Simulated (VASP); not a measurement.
Runs of VASP 6.6.1 on Mg. The structure is that of space group P6_3/mmc (No. 194), or close to it. The cells are those of the table. 

```csv
task,cell,k mesh,cutoff (eV),gap on the mesh (eV),pressure (GPa)
relaxation of cell and atoms,"relaxed to 50 GPa from a = 2.693, b = 2.693, c = 4.329 Å, angles 90.0, 90.0, 120.0°, 2 atoms",18 × 18 × 10,600,none,50.0
single point,"a = 2.693, b = 2.693, c = 4.329 Å, angles 90.0, 90.0, 120.0°, 2 atoms",15 × 15 × 8,520,none,(b)
relaxation of cell and atoms,"relaxed to 100 GPa from a = 2.591, b = 2.591, c = 4.191 Å, angles 90.0, 90.0, 120.0°, 2 atoms",18 × 18 × 10,600,none,100.0
single point,"a = 2.964, b = 2.964, c = 4.788 Å, angles 90.0, 90.0, 120.0°, 2 atoms",18 × 18 × 10,520,none,12.1
single point,"a = 2.801, b = 2.801, c = 4.523 Å, angles 90.0, 90.0, 120.0°, 2 atoms",18 × 18 × 10,520,none,30.5
single point,"a = 2.591, b = 2.591, c = 4.191 Å, angles 90.0, 90.0, 120.0°, 2 atoms",18 × 18 × 10,520,none,76.9
relaxation of cell and atoms,"relaxed to 75 GPa from a = 2.591, b = 2.591, c = 4.191 Å, angles 90.0, 90.0, 120.0°, 2 atoms",18 × 18 × 10,600,none,75.0
single point,"a = 3.179, b = 3.179, c = 5.143 Å, angles 90.0, 90.0, 120.0°, 2 atoms",18 × 18 × 10,520,none,-0.1
single point,"a = 2.518, b = 2.518, c = 4.078 Å, angles 90.0, 90.0, 120.0°, 2 atoms",18 × 18 × 10,520,none,102.8
single point,"a = 2.689, b = 2.689, c = 4.344 Å, angles 90.0, 90.0, 120.0°, 2 atoms",18 × 18 × 10,520,none,(a)
```

Alike in all rows: level PBEsol; potentials or basis VASP PAW PBE potentials, release 64 (Mg); no spin polarisation; smearing gaussian 0.1 eV.

**Question.** Estimate the missing entries.

**Answer.** (a) 51.0; (b) 51.1.

Caveats: the PAW data sets were made with another functional, which shifts forces and pressure a little; the cell stands under pressure (at least some runs); the cell is relaxed towards a set pressure, so the run minimises the enthalpy, not the energy (at least some runs).

A gap of «none» marks levels without a gap at the run's occupations.

Wall time of the runs with 2 atoms in the input: PBEsol single point (7 runs), 17 to 44 s each; PBEsol cell relaxation (3 runs), 31 s to 2.6 min each. They ran on one MPI rank of various Intel Xeon processors. Launch command: `mpirun -np 1 vasp_std > vasp.out`. Each time covers all that its run computed. The hosts were shared with other jobs.
